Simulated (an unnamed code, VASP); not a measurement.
**One calculation of Ni, two programs**

INCAR

```
  ALGO = Normal
  EDIFF = 1E-8
  ENCUT = 520
  GGA = PE
  ISIF = 2
  ISMEAR = -1
  ISPIN = 2
  LASPH = True
  LCHARG = False
  LEFG = True
  LMAXMIX = 4
  LORBIT = 11
  LREAL = False
  LWAVE = False
  MAGMOM = 1.5
  NBANDS = 15
  NELM = 150
  PREC = Accurate
  SIGMA = 0.05
```

The input KPOINTS:

```
k-points
0
Gamma
  16 16 16
```

POSCAR

```
Ni
1.0
    2.3292659684      0.0349389895      0.0349389895
    0.0349389895      2.3292659684      0.0349389895
    0.0349389895      0.0349389895      2.3292659684
Ni
1
Direct
    0.0000000000      0.0000000000      0.0000000000
```

Input for the unnamed code:

```yaml
crystal:
  lattice:
    - [2.3292659684, 0.0349389895, 0.0349389895]
    - [0.0349389895, 2.3292659684, 0.0349389895]
    - [0.0349389895, 0.0349389895, 2.3292659684]
  atoms:
    - { symbol: Ni, position: [0.0, 0.0, 0.0], spin: 1.5 }
magnetization:
  spin_polarized: true
kpoints:
  mp_grid: { grid: [16, 16, 16] }
scf:
  occupations: { method: fermi_dirac, width: 0.05 }
hamiltonian:
  xc: pbe
  pseudopotentials: { kind: paw }
output:
  forces: true
  stress: true
  eigenvalues: true
  efg: { contact_densities: true }
```

Change from the starting cell: equal xy, yz and zx shear strains of +3 %, PAW files.

Alike in both runs: task electric field gradients; functional PBE; k mesh 16 × 16 × 16; occupations fermi-dirac, width 0.05 eV; collinear spin.

|  | VASP | unnamed code |
| --- | --- | --- |
| version | VASP 6.6.1 | unnamed code |
| potentials or method | VASP PAW PBE potentials, release 64 (Ni) | PAW with the unnamed code's default frozen-core files, scalar-relativistic |
| plane-wave cutoff (eV) | 520 | 420 |
| valence electrons in the cell | 10 | 18 |

```csv
,VASP,unnamed code,unnamed code less VASP
pressure (GPa),-0.2,0.0,+0.17
"traceless stress, the component that is largest in VASP (GPa)",0.93,0.95,+0.020
net moment per atom (μB),0.55,0.56,+0.018
size of the moment on the site where the two differ most (μB),0.55,0.58,+0.027
size of Vzz on the site where it differs most (V/Å²),1.1,0.1,-0.94
```

Site moments also hang on the region over which each program counts them. The functional is the same, so the differences come from potentials, cutoffs and numerics. VASP's potentials hold 10 valence electrons a cell and the unnamed code's 18, so a difference there can come from the potentials and not from the codes.
